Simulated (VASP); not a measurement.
# Cu12H in VASP: single point with PBE+D3(BJ)

Aim: the single point of Cu12H with PBE+D3(BJ).

All numbers are computed with VASP 6.6.1; they aren't measurements. Logs are shortened: lines on timing, memory, paths and dates and some standing lists are left out, and cuts for length are marked.

### Step 1. The cell of the first run

The cell holds a slab with vacuum, 13 atoms: a = 5.038 Å, b = 5.038 Å, c = 20.662 Å, α = 90.00°, β = 90.00°, γ = 90.00°.

### Step 2. Single point, PBE+D3(BJ)

Contents of INCAR:

```
SYSTEM = Cu12H
PREC = Accurate
ENCUT = 520
EDIFF = 1E-6
ISMEAR = 0
SIGMA = 0.1
LREAL = .FALSE.
LASPH = .TRUE.
NELM = 100
ALGO = Normal
ISIF = 2
LWAVE = .FALSE.
LCHARG = .FALSE.
LDIPOL = .TRUE.
IDIPOL = 3
DIPOL = 0.5 0.5 0.298
GGA = PE
IVDW = 12
NBANDS = 78
```

Contents of KPOINTS:

```
Automatic mesh
0
G
  5 5 1
  0 0 0
```

Contents of POSCAR:

```
Cu12H
1.0
    5.0378287988      0.0000000000      0.0000000000
    0.0000000000      5.0378287988      0.0000000000
    0.0000000000      0.0000000000     20.6622829064
Cu H
12 1
Direct
    0.2500000000      0.2500000000      0.1935894508
    0.2500000000      0.7500000000      0.1935894508
    0.7500000000      0.2500000000      0.1935894508
    0.7500000000      0.7500000000      0.1935894508
    0.0000000000      0.0000000000      0.2797919997
    0.0000000000      0.5000000000      0.2797919997
    0.5000000000      0.0000000000      0.2797919997
    0.5000000000      0.5000000000      0.2797919997
    0.2500000000      0.2500000000      0.3659945486
    0.2500000000      0.7500000000      0.3659945486
    0.7500000000      0.2500000000      0.3659945486
    0.7500000000      0.7500000000      0.3659945486
    0.4166666667      0.4166666667      0.5160263730
```

Potentials or basis: VASP PAW PBE potentials, release 64 (Cu, H).

Command:

```console
> cat potpaw_PBE.64/Cu/POTCAR potpaw_PBE.64/H/POTCAR > POTCAR
> mpirun -np 1 vasp_std > vasp.out
```

OUTCAR:

```text
SYSTEM = Cu12H
   PREC = Accurate
   ENCUT = 520
   EDIFF = 1E-6
   ISMEAR = 0
   LREAL = .FALSE.
   LASPH = .TRUE.
   NELM = 100
   ISIF = 2
   GGA = PE
   IVDW = 12
 IVDW          = 12

 ion  position               nearest neighbor table
   1  0.250  0.250  0.194-   5 2.52   6 2.52   7 2.52   8 2.52   2 2.52   3 2.52   2 2.52   3 2.52

   2  0.250  0.750  0.194-   5 2.52   6 2.52   7 2.52   8 2.52   1 2.52   4 2.52   1 2.52   4 2.52

   3  0.750  0.250  0.194-   5 2.52   6 2.52   7 2.52   8 2.52   1 2.52   4 2.52   4 2.52   1 2.52

   4  0.750  0.750  0.194-   5 2.52   6 2.52   7 2.52   8 2.52   2 2.52   3 2.52   3 2.52   2 2.52

   5  0.000  0.000  0.280-   9 2.52  10 2.52  11 2.52  12 2.52   1 2.52   2 2.52   3 2.52   4 2.52
                             6 2.52   7 2.52   6 2.52   7 2.52
   6  0.000  0.500  0.280-   9 2.52  10 2.52  11 2.52  12 2.52   1 2.52   2 2.52   3 2.52   4 2.52
                             5 2.52   8 2.52   5 2.52   8 2.52
   7  0.500  0.000  0.280-   9 2.52  10 2.52  11 2.52  12 2.52   1 2.52   2 2.52   3 2.52   4 2.52
                             5 2.52   8 2.52   8 2.52   5 2.52
   8  0.500  0.500  0.280-   9 2.52  10 2.52  11 2.52  12 2.52   1 2.52   2 2.52   3 2.52   4 2.52
                             6 2.52   7 2.52   7 2.52   6 2.52
   9  0.250  0.250  0.366-   5 2.52   6 2.52   7 2.52   8 2.52  10 2.52  11 2.52  10 2.52  11 2.52

  10  0.250  0.750  0.366-   5 2.52   6 2.52   7 2.52   8 2.52   9 2.52  12 2.52   9 2.52  12 2.52

  11  0.750  0.250  0.366-   5 2.52   6 2.52   7 2.52   8 2.52   9 2.52  12 2.52  12 2.52   9 2.52

  12  0.750  0.750  0.366-   5 2.52   6 2.52   7 2.52   8 2.52  10 2.52  11 2.52  11 2.52  10 2.52

  13  0.417  0.417  0.516-

  LATTYP: Found a simple tetragonal cell.
 ALAT       =     5.0378287988
 C/A-ratio  =     4.1014261762

  Lattice vectors:

 A1 = (   5.0378287988,   0.0000000000,   0.0000000000)
 A2 = (   0.0000000000,   5.0378287988,   0.0000000000)
 A3 = (   0.0000000000,   0.0000000000,  20.6622829064)

Analysis of symmetry for initial positions (statically):
=====================================================================
 Subroutine PRICEL returns:
 Original cell was already a primitive cell.

 Routine SETGRP: Setting up the symmetry group for a
 simple tetragonal supercell.

 Subroutine GETGRP returns: Found  2 space group operations
 (whereof  2 operations were pure point group operations)
 out of a pool of 16 trial point group operations.

The static configuration has the point symmetry C_1h.

Analysis of symmetry for dynamics (positions and initial velocities):
=====================================================================
 Subroutine PRICEL returns:
 Original cell was already a primitive cell.

 Routine SETGRP: Setting up the symmetry group for a
 simple tetragonal supercell.

 Subroutine GETGRP returns: Found  2 space group operations
 (whereof  2 operations were pure point group operations)
 out of a pool of 16 trial point group operations.

The dynamic configuration has the point symmetry C_1h.

 Subroutine INISYM returns: Found  2 space group operations
 (whereof  2 operations are pure point group operations),
 and found     1 'primitive' translations

----------------------------------------------------------------------------------------

                                     Primitive cell

  volume of cell :     524.4029

  direct lattice vectors                    reciprocal lattice vectors
     5.037828799  0.000000000  0.000000000     0.198498210  0.000000000  0.000000000
     0.000000000  5.037828799  0.000000000     0.000000000  0.198498210  0.000000000
     0.000000000  0.000000000 20.662282906     0.000000000  0.000000000  0.048397363

  length of vectors
     5.037828799  5.037828799 20.662282906     0.198498210  0.198498210  0.048397363

  position of ions in fractional coordinates (direct lattice)
     0.250000000  0.250000000  0.193589451
     0.250000000  0.750000000  0.193589451
     0.750000000  0.250000000  0.193589451
     0.750000000  0.750000000  0.193589451
     0.000000000  0.000000000  0.279792000
     0.000000000  0.500000000  0.279792000
     0.500000000  0.000000000  0.279792000
     0.500000000  0.500000000  0.279792000
     0.250000000  0.250000000  0.365994549
     0.250000000  0.750000000  0.365994549
     0.750000000  0.250000000  0.365994549
     0.750000000  0.750000000  0.365994549
     0.416666667  0.416666667  0.516026373

  ion indices of the primitive-cell ions
   primitive index   ion index
                 1           1
                 2           2
                 3           3
                 4           4
                 5           5
                 6           6
                 7           7
                 8           8
                 9           9
                10          10
                11          11
                12          12
                13          13

----------------------------------------------------------------------------------------

 KPOINTS: Automatic mesh

Automatic generation of k-mesh.
 Grid dimensions read from file:
 generate k-points for:    5    5    1

 Generating k-lattice:

  Cartesian coordinates                     Fractional coordinates (reciprocal lattice)
     0.039699642  0.000000000  0.000000000     0.200000000  0.000000000  0.000000000
     0.000000000  0.039699642  0.000000000     0.000000000  0.200000000  0.000000000
     0.000000000  0.000000000  0.048397363     0.000000000  0.000000000  1.000000000

  Length of vectors
     0.039699642  0.039699642  0.048397363

  Shift w.r.t. Gamma in fractional coordinates (k-lattice)
     0.000000000  0.000000000  0.000000000

 Subroutine IBZKPT returns following result:
 ===========================================

 Found      9 irreducible k-points:

 Following reciprocal coordinates:
            Coordinates               Weight
  0.000000  0.000000  0.000000      1.000000
  0.200000  0.000000  0.000000      4.000000
  0.400000  0.000000  0.000000      4.000000
  0.200000  0.200000  0.000000      2.000000
 -0.200000  0.200000  0.000000      2.000000
  0.400000  0.200000  0.000000      4.000000
 -0.200000  0.400000  0.000000      4.000000
  0.400000  0.400000  0.000000      2.000000
 -0.400000  0.400000  0.000000      2.000000
   k-points           NKPTS =      9   k-points in BZ     NKDIM =      9   number of bands    NBANDS=     78
   number of dos      NEDOS =    301   number of ions     NIONS =     13
   total plane-waves  NPLWV = 256000
   dimension x,y,z NGX =    40 NGY =   40 NGZ =  160
   dimension x,y,z NGXF=    80 NGYF=   80 NGZF=  320
   ions per type =              12   1
   NGX,Y,Z   is equivalent  to a cutoff of  13.20, 13.20, 12.87 a.u.
   NGXF,Y,Z  is equivalent  to a cutoff of  26.40, 26.40, 25.75 a.u.
 SYSTEM =  Cu12H
   PREC   = accura    normal or accurate (medium, high low for compatibility)
   ISTART =      0    job   : 0-new  1-cont  2-samecut
   ICHARG =      2    charge: 1-file 2-atom 10-const
   ISPIN  =      1    spin polarized calculation?
   LNONCOLLINEAR =      F non collinear calculations
   LSORBIT =      F    spin-orbit coupling
   LASPH  =      T    aspherical Exc in radial PAW
   ENCUT  =  520.0 eV  38.22 Ry    6.18 a.u.   9.37  9.37 38.42*2*pi/ulx,y,z
   NELM   =    100;   NELMIN=  2; NELMDL= -5     # of ELM steps
   EDIFF  = 0.1E-05   stopping-criterion for ELM
   LREAL  =      F    real-space projection
   EDIFFG = 0.1E-04   stopping-criterion for IOM
   NSW    =      0    number of steps for IOM
   IBRION =     -1    ionic relax: 0-MD 1-quasi-New 2-CG
   NFREE  =      0    steps in history (QN), initial steepest desc. (CG)
   ISIF   =      2    stress and relaxation
   ISYM   =      2    0-nonsym 1-usesym 2-fastsym
   POTIM  = 0.5000    time-step for ionic-motion
   TEBEG  =    0.0;   TEEND  =   0.0 temperature during run
   PSTRESS=    0.0 pullay stress
   NELECT =     133.0000    total number of electrons
   NUPDOWN=      -1.0000    fix difference up-down
   EMIN   =  10.00;   EMAX   =-10.00  energy-range for DOS
   EFERMI =   0.00;   METHOD = LEGACY
   ISMEAR =     0;   SIGMA  =   0.10  broadening in eV -4-tet -1-fermi 0-gaus
   EFERMI_NEDOS =   21; number of points for ismear=-14 and -15
   IALGO  =     38    algorithm
   IMIX   =      4    mixing-type and parameters
     AMIX     =   0.40;   BMIX     =  1.00
     AMIX_MAG =   1.60;   BMIX_MAG =  1.00
  volume/ion in A,a.u.               =      40.34       272.22
  Fermi-wavevector in a.u.,A,eV,Ry     =   1.036264  1.958255 14.610517  1.073843
  Thomas-Fermi vector in A             =   2.170646
   LORBIT       =      0    0 simple, 1 ext, 2 COOP (PROOUT), +10 PAW based schemes
   GGA     = PE    functional components
   LHFCALC =     F    Hartree Fock is set to
   AEXX    =    0.0000 exact exchange contribution
   IVDW    =    12    specifies the selected vdW correction
   LEPSILON=     F    determine dielectric tensor
   LRPA    =     F    only Hartree local field effects (RPA)
 non-spin polarized calculation
 Gauss-broadening in eV      SIGMA  =   0.10
  energy-cutoff  :      520.00
  volume of cell :      524.40
 maximum number of plane-waves:     14177
 NGX is ok and might be reduce to    40

 dipolmoment           0.000000      0.000000     -0.146987 electrons x Angstroem

 number of electron     132.9999975 magnetization

 dipolmoment           0.000000      0.000000      0.242746 electrons x Angstroem

 Free energy of the ion-electron system (eV)
  ---------------------------------------------------
  ext. energy  EPLUGINS =         0.00000000
  ---------------------------------------------------
  free energy    TOTEN  =       -40.78388052 eV

  energy without entropy =      -40.75989520  energy(sigma->0) =      -40.77188786

 E-fermi :  -1.7517     XC(G=0):  -4.5945

 val. band max:       -1.7535470689   @ k =  -0.4000   0.4000   0.0000
 cond. band min:      -1.7318253064   @ k =   0.0000   0.0000   0.0000
 fundamental gap:      0.0217217626
 Fermi energy:        -1.7517451316

 k-point     1 :       0.0000    0.0000    0.0000
  band No.  band energies     occupation
      1     -10.3568      2.00000
      2      -7.7841      2.00000
      3      -6.7527      2.00000
      4      -6.7509      2.00000
      5      -6.5887      2.00000
      6      -6.5079      2.00000
[... 70 lines left out ...]
     77       2.4984      0.00000
     78       2.6849      0.00000

 k-point     2 :       0.2000    0.0000    0.0000
  band No.  band energies     occupation
      1     -10.1143      2.00000
      2      -7.5744      2.00000
      3      -7.2611      2.00000
      4      -6.5907      2.00000
      5      -6.4482      2.00000
      6      -6.4293      2.00000
[... 70 lines left out ...]
     77       2.7641      0.00000
     78       2.9256      0.00000
[... 484 lines left out ...]
     77       4.4284      0.00000
     78       4.4350      0.00000

 k-point     9 :      -0.4000    0.4000    0.0000
  band No.  band energies     occupation
      1      -8.5261      2.00000
      2      -7.5869      2.00000
      3      -7.5860      2.00000
      4      -6.8906      2.00000
      5      -6.3770      2.00000
      6      -6.0662      2.00000
[... 70 lines left out ...]
     77       4.4176      0.00000
     78       4.4326      0.00000

------------------------ aborting loop because EDIFF is reached ----------------------------------------

 vacuum level on the upper side and lower side of the slab       (xc-potential included)         0.645        -1.048

 Edisp (eV)   -4.43306

 E8    (eV) :    -1.9954

  FORCE on cell =-STRESS in cart. coord.  units (eV):
  Direction    XX          YY          ZZ          XY          YZ          ZX
  --------------------------------------------------------------------------------------
  -------------------------------------------------------------------------------------
  Total      -5.00617    -5.00617    -2.17979    -0.00194    -0.05511    -0.05511
  in kB     -15.29504   -15.29504    -6.65978    -0.00591    -0.16838    -0.16838
  external pressure =      -12.42 kB  Pullay stress =        0.00 kB

 VOLUME and BASIS-vectors are now :
 -----------------------------------------------------------------------------
  energy-cutoff  :      520.00
  volume of cell :      524.40
      direct lattice vectors                 reciprocal lattice vectors
     5.037828799  0.000000000  0.000000000     0.198498210  0.000000000  0.000000000
     0.000000000  5.037828799  0.000000000     0.000000000  0.198498210  0.000000000
     0.000000000  0.000000000 20.662282906     0.000000000  0.000000000  0.048397363

 POSITION                                       TOTAL-FORCE (eV/Angst)
 -----------------------------------------------------------------------------------
      1.25946      1.25946      4.00000         0.020282      0.020282     -0.034458
      1.25946      3.77837      4.00000         0.020820     -0.019836     -0.038482
      3.77837      1.25946      4.00000        -0.019836      0.020820     -0.038482
      3.77837      3.77837      4.00000        -0.020346     -0.020346     -0.042192
      0.00000      0.00000      5.78114         0.017168      0.017168      0.057958
      0.00000      2.51891      5.78114        -0.000962     -0.016222     -0.004531
      2.51891      0.00000      5.78114        -0.016222     -0.000962     -0.004531
      2.51891      2.51891      5.78114         0.000744      0.000744     -0.040537
      1.25946      1.25946      7.56228         0.072317      0.072317      0.411400
      1.25946      3.77837      7.56228         0.026287     -0.061875      0.226869
      3.77837      1.25946      7.56228        -0.061875      0.026287      0.226869
      3.77837      3.77837      7.56228        -0.022115     -0.022115      0.123099
      2.09910      2.09910     10.66228        -0.016263     -0.016263     -0.842983
 -----------------------------------------------------------------------------------
    total drift:                               -0.000076     -0.000076     -0.001444

  FREE ENERGIE OF THE ION-ELECTRON SYSTEM (eV)
  ---------------------------------------------------
  free  energy   TOTEN  =       -45.2169439074 eV

  energy  without entropy=      -45.1929585837  energy(sigma->0) =      -45.20495125

 vacuum level on the upper side and lower side of the slab         4.348         2.623
```

Run time: 14 min. Hardware: 1 thread of Intel Xeon 6975P-C (Granite Rapids), shared host; peak memory 0.65 GiB.

What came out:

| Property | Result |
| --- | --- |
| Free energy | -45.2169 eV |
| Largest force | 0.843 eV/Å |
| Band gap on the k mesh | zero (an odd number of electrons rules out a gap without spin polarisation) |
| Dispersion energy per atom | -0.341 eV |

Forces on the atoms (eV/Å):
```
Cu   0.020  0.020 -0.034
Cu   0.021 -0.020 -0.038
Cu  -0.020  0.021 -0.038
Cu  -0.020 -0.020 -0.042
Cu   0.017  0.017  0.058
Cu  -0.001 -0.016 -0.005
Cu  -0.016 -0.001 -0.005
Cu   0.001  0.001 -0.041
Cu   0.072  0.072  0.411
Cu   0.026 -0.062  0.227
Cu  -0.062  0.026  0.227
Cu  -0.022 -0.022  0.123
H   -0.016 -0.016 -0.843
```

Levels at points of the mesh, in eV from the Fermi level:
| k point | band 65 | band 66 | band 67 | band 68 | band 69 | band 70 |
| --- | --- | --- | --- | --- | --- | --- |
| (0.00, 0.00, 0.00) | -0.13 | -0.13 | -0.05 | -0.04 | 0.02 | 0.13 |

The gap in the log of VASP goes by the Fermi energy; the results here count the filled bands.